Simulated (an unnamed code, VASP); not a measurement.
**Two plane-wave programs on WS2**

INCAR

```
PREC = Accurate
ENCUT = 400
EDIFF = 1E-6
ISMEAR = 0
SIGMA = 0.04
LREAL = F
LASPH = T
NELM = 120
ALGO = Normal
ISIF = 2
LWAVE = F
LCHARG = F
LDIPOL = T
IDIPOL = 3
DIPOL = 0.5 0.5 0.612
GGA = PS
IVDW = 13
NBANDS = 20
GGA_COMPAT = F
NELMDL = -8
```

File KPOINTS:

```
regular mesh
0
Gamma
  12 12 1
```

The input POSCAR:

```
WS2
1.0
    3.1307378103      0.0000000000      0.0000000000
   -1.5653689052      2.7112984763      0.0000000000
    0.0000000000      0.0000000000     25.0152403944
S W
2 1
Direct
    0.3333333333      0.6666666667      0.5461439466
    0.3333333333      0.6666666667      0.6756139476
    0.6666666667      0.3333333333      0.6135543584
```

Input for the unnamed code:

```yaml
crystal:
  lattice:
    - [3.1307378103, 0.0, 0.0]
    - [-1.5653689052, 2.7112984763, 0.0]
    - [0.0, 0.0, 25.0152403944]
  atoms:
    - { symbol: S, position: [0.3333333333, 0.6666666667, 0.5461439466] }
    - { symbol: W, position: [0.6666666667, 0.3333333333, 0.6135543584] }
    - { symbol: S, position: [0.3333333333, 0.6666666667, 0.6756139476] }
basis:
  ecutwfc: 420
kpoints:
  mp_grid: { grid: [12, 12, 1] }
hamiltonian:
  xc: pbesol
  dispersion: d4
  pseudopotentials: { kind: paw, paw: { folder: soft_1 } }
scf:
  occupations: { method: gaussian, width: 0.04 }
  n_extra_bands: 7
  max_iter: 160
output:
  forces: true
  eigenvalues: true
  write_density: true
  write_potential: true
  elf: true
  volumetric_format: npy
efield:
  axis: 3
  dipole_correction: true
```

Alike in both runs: task single point; functional PBEsol; dispersion D4; k mesh 12 × 12 × 1; occupations gaussian, width 0.04 eV; no spin polarisation.

```csv
,VASP,unnamed code
version,VASP 6.6.1,unnamed code
potentials or method,"VASP PAW PBE potentials, release 64 (S, W_sv), cutoff 400 eV","scalar-relativistic, plane waves, PAW"
valence electrons in the cell,26,26
```

|  | VASP | unnamed code | unnamed code less VASP |
| --- | --- | --- | --- |
| gap on the k mesh at the Fermi level (eV) | 1.78 | 1.78 | -0.001 |
| least direct gap on the mesh (eV) | 2.13 | 2.13 | -0.003 |
| rms of the force components (eV/Å) | 0.920 | 0.923 | +0.0025 |

VASP's potentials were made for PBE, not for PBEsol, and the unnamed code warns of the same on its side.

Neither program's run includes spin-orbit coupling.

How long it took:

|  | unnamed code | VASP |
| --- | --- | --- |
| wall time | 1.2 s | not given |
| run on | 4 threads | 1 core |
| processor | AMD EPYC 9R45 (Zen 5) | Intel Xeon Platinum 8488C (Sapphire Rapids) |
| launch command | `dft run input.yaml --threads 4 --pin off --max-ram 10240MiB --backend cpu --events-out ev --progress --plain --runs-dir out` | `mpirun -np 1 vasp_std > vasp.out` |

Each run was timed once on a shared host, so it is rough. A time includes anything else that the run computed. The unnamed code was a development build.
